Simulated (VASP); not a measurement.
# Ni (Fm-3m) in VASP: notebook

Ni is run at these levels: LDA; tasks: single point.

Program: VASP 6.6.1. These are calculated values, not measurements. Logs are shortened: lines on timing, memory, paths and dates and some standing lists are left out, and cuts for length are marked.

### 1 The cell of the first run

It takes space group Fm-3m (No. 225, cubic). Conventional cell: a = 3.421 Å, b = 3.421 Å, c = 3.421 Å, α = 90.00°, β = 90.00°, γ = 90.00°. Ni (site symmetry m-3m) has 12 Ni at 2.42 Å within 3.2 Å.

### 2 Single point, LDA

File INCAR:

```
PREC = Accurate
ENCUT = 600
EDIFF = 1E-6
ISMEAR = -1
SIGMA = 0.03
LREAL = False
LASPH = True
NELM = 120
ALGO = Normal
ISIF = 2
LWAVE = False
LCHARG = False
GGA = CA
NBANDS = 11
GGA_COMPAT = False
```

File KPOINTS:

```
Automatic mesh
0
Gamma
  16 16 16
```

File POSCAR:

```
Ni
1.0
    0.0000000000      1.7104399105      1.7104399105
    1.7104399105      0.0000000000      1.7104399105
    1.7104399105      1.7104399105      0.0000000000
Ni
1
Direct
    0.0000000000      0.0000000000      0.0000000000
```

Potentials or basis: VASP PAW LDA potentials, release 64 (Ni).

Command:

```sh
cat potpaw_LDA.64/Ni/POTCAR > POTCAR
mpirun -np 1 vasp_std > vasp.out
```

OUTCAR:

```text
PREC = Accurate
   ENCUT = 600
   EDIFF = 1E-6
   ISMEAR = -1
   LREAL = False
   LASPH = True
   NELM = 120
   ISIF = 2
   GGA = CA

 ion  position               nearest neighbor table
   1  0.000  0.000  0.000-

  LATTYP: Found a face centered cubic cell.
 ALAT       =     3.4208798210

  Lattice vectors:

 A1 = (   0.0000000000,   1.7104399105,   1.7104399105)
 A2 = (   1.7104399105,   0.0000000000,   1.7104399105)
 A3 = (   1.7104399105,   1.7104399105,   0.0000000000)

Analysis of symmetry for initial positions (statically):
=====================================================================
 Subroutine PRICEL returns:
 Original cell was already a primitive cell.

 Routine SETGRP: Setting up the symmetry group for a
 face centered cubic supercell.

 Subroutine GETGRP returns: Found 48 space group operations
 (whereof 48 operations were pure point group operations)
 out of a pool of 48 trial point group operations.

The static configuration has the point symmetry O_h .

Analysis of symmetry for dynamics (positions and initial velocities):
=====================================================================
 Subroutine PRICEL returns:
 Original cell was already a primitive cell.

 Routine SETGRP: Setting up the symmetry group for a
 face centered cubic supercell.

 Subroutine GETGRP returns: Found 48 space group operations
 (whereof 48 operations were pure point group operations)
 out of a pool of 48 trial point group operations.

The dynamic configuration has the point symmetry O_h .

 Subroutine INISYM returns: Found 48 space group operations
 (whereof 48 operations are pure point group operations),
 and found     1 'primitive' translations

----------------------------------------------------------------------------------------

                                     Primitive cell

  volume of cell :      10.0081

  direct lattice vectors                    reciprocal lattice vectors
     0.000000000  1.710439911  1.710439911    -0.292322459  0.292322459  0.292322459
     1.710439911  0.000000000  1.710439911     0.292322459 -0.292322459  0.292322459
     1.710439911  1.710439911  0.000000000     0.292322459  0.292322459 -0.292322459

  length of vectors
     2.418927319  2.418927319  2.418927319     0.506317351  0.506317351  0.506317351

  position of ions in fractional coordinates (direct lattice)
     0.000000000  0.000000000  0.000000000

  ion indices of the primitive-cell ions
   primitive index   ion index
                 1           1

----------------------------------------------------------------------------------------

 KPOINTS: Automatic mesh

Automatic generation of k-mesh.
 Grid dimensions read from file:
 generate k-points for:   16   16   16

 Generating k-lattice:

  Cartesian coordinates                     Fractional coordinates (reciprocal lattice)
    -0.018270154  0.018270154  0.018270154     0.062500000  0.000000000  0.000000000
     0.018270154 -0.018270154  0.018270154     0.000000000  0.062500000  0.000000000
     0.018270154  0.018270154 -0.018270154     0.000000000  0.000000000  0.062500000

  Length of vectors
     0.031644834  0.031644834  0.031644834

  Shift w.r.t. Gamma in fractional coordinates (k-lattice)
     0.000000000  0.000000000  0.000000000

 Subroutine IBZKPT returns following result:
 ===========================================

 Found    145 irreducible k-points:

 Following reciprocal coordinates:
            Coordinates               Weight
  0.000000  0.000000  0.000000      1.000000
  0.062500  0.000000  0.000000      8.000000
  0.125000  0.000000  0.000000      8.000000
  0.187500  0.000000  0.000000      8.000000
  0.250000  0.000000  0.000000      8.000000
  0.312500  0.000000  0.000000      8.000000
[... 16 lines left out ...]
 -0.125000  0.062500  0.000000     24.000000
 -0.062500  0.062500  0.000000     12.000000
 [... further k-points ...]
   k-points           NKPTS =    145   k-points in BZ     NKDIM =    145   number of bands    NBANDS=     11
   number of dos      NEDOS =    301   number of ions     NIONS =      1
   total plane-waves  NPLWV =   8000
   dimension x,y,z NGX =    20 NGY =   20 NGZ =   20
   dimension x,y,z NGXF=    40 NGYF=   40 NGZF=   40
   ions per type =               1
   NGX,Y,Z   is equivalent  to a cutoff of  13.75, 13.75, 13.75 a.u.
   NGXF,Y,Z  is equivalent  to a cutoff of  27.49, 27.49, 27.49 a.u.
 SYSTEM =  unknown system
   PREC   = accura    normal or accurate (medium, high low for compatibility)
   ISTART =      0    job   : 0-new  1-cont  2-samecut
   ICHARG =      2    charge: 1-file 2-atom 10-const
   ISPIN  =      1    spin polarized calculation?
   LNONCOLLINEAR =      F non collinear calculations
   LSORBIT =      F    spin-orbit coupling
   LASPH  =      T    aspherical Exc in radial PAW
   ENCUT  =  600.0 eV  44.10 Ry    6.64 a.u.   4.83  4.83  4.83*2*pi/ulx,y,z
   NELM   =    120;   NELMIN=  2; NELMDL= -5     # of ELM steps
   EDIFF  = 0.1E-05   stopping-criterion for ELM
   LREAL  =      F    real-space projection
   EDIFFG = 0.1E-04   stopping-criterion for IOM
   NSW    =      0    number of steps for IOM
   IBRION =     -1    ionic relax: 0-MD 1-quasi-New 2-CG
   NFREE  =      0    steps in history (QN), initial steepest desc. (CG)
   ISIF   =      2    stress and relaxation
   ISYM   =      2    0-nonsym 1-usesym 2-fastsym
   POTIM  = 0.5000    time-step for ionic-motion
   TEBEG  =    0.0;   TEEND  =   0.0 temperature during run
   PSTRESS=    0.0 pullay stress
   NELECT =      10.0000    total number of electrons
   NUPDOWN=      -1.0000    fix difference up-down
   EMIN   =  10.00;   EMAX   =-10.00  energy-range for DOS
   EFERMI =   0.00;   METHOD = LEGACY
   ISMEAR =    -1;   SIGMA  =   0.03  broadening in eV -4-tet -1-fermi 0-gaus
   EFERMI_NEDOS =   21; number of points for ismear=-14 and -15
   IALGO  =     38    algorithm
   IMIX   =      4    mixing-type and parameters
     AMIX     =   0.40;   BMIX     =  1.00
     AMIX_MAG =   1.60;   BMIX_MAG =  1.00
  volume/ion in A,a.u.               =      10.01        67.54
  Fermi-wavevector in a.u.,A,eV,Ry     =   1.636655  3.092829 36.445082  2.678638
  Thomas-Fermi vector in A             =   2.727925
   LORBIT       =      0    0 simple, 1 ext, 2 COOP (PROOUT), +10 PAW based schemes
   GGA     = CA    functional components
   LHFCALC =     F    Hartree Fock is set to
   AEXX    =    0.0000 exact exchange contribution
   IVDW    =     0    specifies the selected vdW correction
   LEPSILON=     F    determine dielectric tensor
   LRPA    =     F    only Hartree local field effects (RPA)
 non-spin polarized calculation
  energy-cutoff  :      600.00
  volume of cell :       10.01
 maximum number of plane-waves:       343
   NGX =  9   NGY =  9   NGZ =  9

 number of electron      10.0000000 magnetization

 number of electron       9.9999994 magnetization

 Free energy of the ion-electron system (eV)
  ---------------------------------------------------
  ext. energy  EPLUGINS =         0.00000000
  ---------------------------------------------------
  free energy    TOTEN  =        -6.54335064 eV

  energy without entropy =       -6.53185959  energy(sigma->0) =       -6.53760511

 E-fermi :  10.1320     XC(G=0): -14.1138

 val. band max:       10.1304264363   @ k =  -0.4375   0.3125   0.0625
 cond. band min:      10.1353696451   @ k =   0.3750   0.3750   0.0000
 fundamental gap:      0.0049432088
 Fermi energy:        10.1319756209

 k-point     1 :       0.0000    0.0000    0.0000
  band No.  band energies     occupation
      1       0.7142      2.00000
      2       8.0140      2.00000
      3       8.0140      2.00000
      4       8.0140      2.00000
      5       9.2956      2.00000
      6       9.2956      2.00000
      7      34.7396      0.00000
      8      39.1955      0.00000
      9      39.1955      0.00000
     10      39.1955      0.00000
     11      42.5341      0.00000

 k-point     2 :       0.0625    0.0000    0.0000
  band No.  band energies     occupation
      1       0.8770      2.00000
      2       7.9659      2.00000
      3       8.0535      2.00000
      4       8.0535      2.00000
      5       9.2781      2.00000
      6       9.2781      2.00000
      7      34.3289      0.00000
      8      37.3290      0.00000
      9      38.8815      0.00000
     10      38.8815      0.00000
     11      43.0123      0.00000

 k-point     3 :       0.1250    0.0000    0.0000
  band No.  band energies     occupation
      1       1.3558      2.00000
      2       7.8389      2.00000
      3       8.1519      2.00000
      4       8.1519      2.00000
      5       9.2456      2.00000
      6       9.2456      2.00000
      7      32.1628      0.00000
      8      35.9971      0.00000
      9      38.2695      0.00000
     10      38.2695      0.00000
     11      43.4735      0.00000

 k-point     4 :       0.1875    0.0000    0.0000
  band No.  band energies     occupation
      1       2.1165      2.00000
      2       7.6843      2.00000
      3       8.2441      2.00000
      4       8.2441      2.00000
      5       9.2610      2.00000
      6       9.2610      2.00000
      7      28.9494      0.00000
      8      35.5152      0.00000
      9      37.6764      0.00000
     10      37.6764      0.00000
     11      43.4896      0.00000
[... 239 lines left out ...]
 k-point    22 :      -0.1875    0.0625    0.0000
  band No.  band energies     occupation
      1       2.5532      2.00000
      2       7.5799      2.00000
      3       8.2637      2.00000
      4       8.3205      2.00000
      5       9.1073      2.00000
      6       9.4848      2.00000
      7      27.9585      0.00000
      8      33.3471      0.00000
      9      37.3924      0.00000
     10      39.7318      0.00000
     11      41.6331      0.00000

 k-point    23 :      -0.1250    0.0625    0.0000
  band No.  band energies     occupation
      1       1.7190      2.00000
      2       7.7304      2.00000
      3       8.2260      2.00000
      4       8.2279      2.00000
      5       9.1094      2.00000
      6       9.3588      2.00000
      7      31.2102      0.00000
      8      34.0237      0.00000
      9      37.7569      0.00000
     10      39.9774      0.00000
     11      41.8571      0.00000

 k-point    24 :      -0.0625    0.0625    0.0000
  band No.  band energies     occupation
      1       1.1452      2.00000
      2       7.8792      2.00000
      3       8.1108      2.00000
      4       8.1301      2.00000
      5       9.1955      2.00000
      6       9.3128      2.00000
      7      33.5996      0.00000
      8      35.5548      0.00000
      9      37.8391      0.00000
     10      39.8062      0.00000
     11      42.5959      0.00000

 [... further k-points ...]
[... 5 lines left out ...]
  --------------------------------------------------------------------------------------
  -------------------------------------------------------------------------------------
  Total       -0.0446431     -0.0446431     -0.0446431      0.0000000      0.0000000     -0.0000000
  in kB       -7.1468030     -7.1468030     -7.1468030      0.0000000      0.0000000     -0.0000000
  external PRESSURE =      -7.1468030 kB  Pullay stress =       0.0000000 kB

 VOLUME and BASIS-vectors are now :
 -----------------------------------------------------------------------------
  energy-cutoff  :      600.00
  volume of cell :       10.01
      direct lattice vectors                 reciprocal lattice vectors
     0.000000000  1.710439911  1.710439911    -0.292322459  0.292322459  0.292322459
     1.710439911  0.000000000  1.710439911     0.292322459 -0.292322459  0.292322459
     1.710439911  1.710439911  0.000000000     0.292322459  0.292322459 -0.292322459

 POSITION                                       TOTAL-FORCE (eV/Angst)
 -----------------------------------------------------------------------------------
      0.00000      0.00000      0.00000         0.000000      0.000000      0.000000
 -----------------------------------------------------------------------------------
    total drift:                                0.000000      0.000000      0.000000

  FREE ENERGIE OF THE ION-ELECTRON SYSTEM (eV)
  ---------------------------------------------------
  free  energy   TOTEN  =        -6.5433506362 eV

  energy  without entropy=       -6.5318595862  energy(sigma->0) =       -6.53760511
```

Run time: 27 s. Hardware: 1 thread of Intel Xeon 8259CL, shared host; peak memory 0.13 GiB.

What came out:

| Item | Value |
| --- | --- |
| Free energy | -6.5434 eV |
| Pressure | -0.7 GPa |
| Band gap on the k mesh | zero (band 5 reaches 10.32 eV, above the bottom of band 6 at 9.25 eV) |

Caveat: the run has no spin polarisation.

### 3 Single point, LDA

File INCAR:

```
PREC     = Accurate       # precision mode
ENCUT    = 600            # plane-wave cutoff, eV
EDIFF    = 1E-6           # SCF threshold, eV
ISMEAR   = -1             # smearing method
SIGMA    = 0.1            # smearing width, eV
LREAL    = F              # projectors in reciprocal space
LASPH    = T              # aspherical terms in the spheres
NELM     = 120            # most SCF steps
ALGO     = Normal         # electronic algorithm
ISIF     = 2              # what is computed and relaxed
LWAVE    = F              # write WAVECAR
LCHARG   = T              # write CHGCAR
LELF     = T              # ELF
LVHAR    = T            
NBANDS   = 11             # bands
GGA_COMPAT= F
```

File KPOINTS:

```
regular mesh
0
Gamma
  16 16 16
```

POSCAR is that of step 2.

Potentials or basis: VASP PAW LDA potentials, release 64 (Ni).

Command:

```sh
cat potpaw_LDA.64/Ni/POTCAR > POTCAR
mpirun -np 1 vasp_std > vasp.out
```

Run time: 26 s. Hardware: 1 thread of Intel Xeon 8259CL, shared host; peak memory 0.13 GiB.

Results (log left out):

```
Free energy            : -6.5892 eV
Pressure               : 0.0 GPa
Band gap on the k mesh : zero (band 5 reaches 10.32 eV, above the bottom of band 6 at 9.24 eV)
```

Levels at points of the mesh, in eV from the Fermi level:
```csv
k point,band 2,band 3,band 4,band 5,band 6,band 7,band 8,band 9
"(0.00, 0.00, 0.00)",-2.14,-2.14,-2.14,-0.86,-0.86,24.59,29.04,29.04
"(0.50, 0.00, 0.00)",-2.18,-2.18,-0.27,-0.03,-0.03,6.66,23.07,26.22
"(0.50, 0.50, 0.00)",-4.21,-0.03,0.17,0.17,2.65,10.32,15.72,15.72
```

Caveat: the run has no spin polarisation.

### 4 Single point, LDA

File INCAR:

```
ALGO = Normal
EDIFF = 1E-6
ENCUT = 600
GGA_COMPAT = F
ISIF = 2
ISMEAR = -1
LASPH = T
LCHARG = F
LREAL = F
LWAVE = F
NBANDS = 11
NELM = 120
PREC = Accurate
SIGMA = 0.2
```

File KPOINTS:

```
k-points
0
Gamma
  16 16 16
```

POSCAR is that of step 3.

Command:

```sh
cat potpaw_LDA.64/Ni/POTCAR > POTCAR
mpirun -np 1 vasp_std > vasp.out
```

Run time: 23 s. Hardware: 1 thread of Intel Xeon 8259CL, shared host; peak memory 0.13 GiB.

It converged, with:

* Free energy: -6.6924 eV
* Pressure: 1.1 GPa
* Band gap on the k mesh: zero (band 5 reaches 10.32 eV, above the bottom of band 6 at 9.23 eV)

Levels at points of the mesh, in eV from the Fermi level:
```csv
k point,band 2,band 3,band 4,band 5,band 6,band 7,band 8,band 9
"(0.00, 0.00, 0.00)",-2.21,-2.21,-2.21,-0.94,-0.94,24.52,28.97,28.97
"(0.50, 0.00, 0.00)",-2.25,-2.25,-0.34,-0.10,-0.10,6.59,23.00,26.15
"(0.50, 0.50, 0.00)",-4.28,-0.11,0.10,0.10,2.58,10.24,15.65,15.65
```

Caveat: the run has no spin polarisation. Spin polarisation is off, so any magnetic state and its effect on volume and gap are missing.

### 5 Summary

```csv
smearing,gap on the mesh (eV),pressure (GPa)
fermi-dirac 0.03 eV,none,-0.7
fermi-dirac 0.1 eV,none,0.0
fermi-dirac 0.2 eV,none,1.1
```

Alike in all rows: task single point; level LDA; potentials or basis VASP PAW LDA potentials, release 64 (Ni); no spin polarisation; cell as given; k mesh 16 × 16 × 16; cutoff (eV) 600.

Every run on the cell as given and a fine mesh finds a metal.

Caveats: the run has no spin polarisation.

Total energies depend on the potentials used, so only differences within one code and one set of settings carry meaning.
